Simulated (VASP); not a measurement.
Set up this calculation in VASP 6.6.1, as the native input.

- Task: single point
- Functional: PBEsol
- Dispersion: D3(BJ)
- Potentials or basis: VASP PAW PBE potentials, release 64 (S, Mo_sv, Se)
- Cutoff: 400 eV
- k mesh: 12 × 12 × 1
- Occupations: gaussian, width 0.04 eV
- Spin: no spin polarisation
- Dipole correction: yes
- Further INCAR settings: ALGO = Normal; EDIFF = 1e-06; NBANDS = 20; NELMDL = -8

The structure of MoSeS lies in POSCAR:

```
MoSeS
1.0
    3.2742291225      0.0000000000      0.0000000000
   -1.6371145613      2.8355655979      0.0000000000
    0.0000000000      0.0000000000     24.5200000000
S Mo Se
1 1 1
Direct
    0.0000000000      0.0000000000      0.5505785981
    0.3333333333      0.6666666667      0.6111787268
    0.0000000000      0.0000000000      0.6792998296
```

One way to write it, as run:

INCAR

```
SYSTEM = MoSeS
PREC = Accurate ; ENCUT = 400
EDIFF = 1E-6 ; ISMEAR = 0
SIGMA = 0.04 ; LREAL = .FALSE.
LASPH = .TRUE. ; NELM = 120
ALGO = Normal ; ISIF = 2
LWAVE = .FALSE. ; LCHARG = .TRUE.
LDIPOL = .TRUE. ; IDIPOL = 3
DIPOL = 0.5 0.5 0.614 ; GGA = PS
IVDW = 12 ; LELF = .TRUE.
LVHAR = .TRUE. ; LVACPOTAV = .TRUE.
NBANDS = 20 ; GGA_COMPAT = .FALSE.
NELMDL = -8
```

KPOINTS

```
regular mesh
0
G
  12 12 1
  0 0 0
```

Potentials or basis: VASP PAW PBE potentials, release 64 (S, Mo_sv, Se).

Launch:

```sh
$ cat potpaw_PBE.64/S/POTCAR potpaw_PBE.64/Mo_sv/POTCAR potpaw_PBE.64/Se/POTCAR > POTCAR
$ mpirun -np 1 vasp_std > vasp.out
```

It gave:

```
Largest force              : 0.203 eV/Å
Band gap on the k mesh     : 1.21 eV (least direct gap 1.45 eV)
Dispersion energy per atom : -0.255 eV
```

Caveat: the PAW data sets were made with another functional, which shifts forces and pressure a little.

It took 100 s on 1 thread of Intel Xeon 8481C (shared host), peak memory 0.31 GiB.
